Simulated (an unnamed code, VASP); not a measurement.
## Two plane-wave programs on SiO2

```
Si O
1.0
     4.18514    0.00000    0.00000
     0.00000    4.18514    0.00000
     0.00000    0.00000    2.66887
Si O
2 4
Direct
  0.00000 0.00000 0.00000
  0.50000 0.50000 0.50000
  0.30610 0.30610 0.00000
  0.69390 0.69390 0.00000
  0.80610 0.19390 0.50000
  0.19390 0.80610 0.50000
```

Alike in both runs: functional r2SCAN; k mesh 8 × 8 × 11; occupations fermi-dirac, width 0.08 eV; no spin polarisation.

The unnamed code relaxed the structure, and its values are those at the end. VASP's run is a single point on that final structure, the one shown.

|  | VASP | unnamed code |
| --- | --- | --- |
| version | VASP 6.6.1 | unnamed code |
| potentials or method | VASP PAW PBE potentials, release 64 (Si, O) | PAW with the unnamed code's default frozen-core files, scalar-relativistic |
| plane-wave cutoff (eV) | 520 | 500 |
| valence electrons in the cell | 32 | 32 |

|  | VASP | unnamed code | unnamed code less VASP |
| --- | --- | --- | --- |
| pressure (GPa) | 0.4 | 0.0 | -0.39 |
| rms of the force components (eV/Å) | 0.010 | 0.000 | -0.0095 |

VASP's potentials were made for PBE, not for r2SCAN.

Run times:

|  | unnamed code | VASP |
| --- | --- | --- |
| wall time | 49 s | not given |
| run on | 2 threads | 1 core |
| processor | Intel Xeon at 2.7 GHz | Intel Xeon 6975P-C (Granite Rapids) |
| launch command | `dft run input.yaml --threads 2 --pin off --max-ram 5120MiB --backend cpu --events-out ev --progress --plain --runs-dir out` | `mpirun -np 1 vasp_std > vasp.out` |

Each run was timed once on a host shared with other jobs, which can slow it. The unnamed code's time covers its whole relaxation, of 9 steps. The unnamed code was a development build.
